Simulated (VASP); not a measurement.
Set up this calculation in VASP 6.6.1, as the native input.

```
Task                   : single point
Functional             : PBE
Potentials or basis    : VASP PAW PBE potentials, release 64 (Pb_d, S)
Cutoff                 : 500 eV
k mesh                 : 10 × 10 × 10
Occupations            : gaussian, width 0.02 eV
Spin                   : no spin polarisation
Dipole correction      : no
Further INCAR settings : ALGO = Normal; EDIFF = 1e-06; NBANDS = 17
```

The structure of PbS lies in POSCAR:

```
PbS
1.0
    0.0000000000      3.0044370258      3.0044370258
    3.0044370258      0.0000000000      3.0044370258
    3.0044370258      3.0044370258      0.0000000000
Pb S
1 1
Direct
    0.0000000000      0.0000000000      0.0000000000
    0.5000000000      0.5000000000      0.5000000000
```

These files were run (other wordings do the same):

INCAR

```
SYSTEM = PbS
ALGO = Normal ; EDIFF = 1E-6
ENCUT = 500 ; GGA = PE
GGA_COMPAT = .False. ; ISIF = 2
ISMEAR = 0 ; LASPH = .True.
LCHARG = .False. ; LREAL = .False.
LWAVE = .False. ; NBANDS = 17
NELM = 120 ; PREC = Accurate
SIGMA = 0.02
```

KPOINTS

```
k-points
0
Gamma
  10 10 10
  0 0 0
```

Potentials or basis: VASP PAW PBE potentials, release 64 (Pb_d, S).

Command:

```bash
$ cat potpaw_PBE.64/Pb_d/POTCAR potpaw_PBE.64/S/POTCAR > POTCAR
$ mpirun -np 1 vasp_std > vasp.out
```

It gave:

| Item | Value |
| --- | --- |
| Pressure | -0.1 GPa |
| Band gap on the k mesh | 0.50 eV |

Caveat: spin-orbit coupling is left out, which moves the levels of the heavy elements.

Wall time 57 s on 1 thread of Intel Xeon 8259CL, on a shared host, peak memory 0.19 GiB.
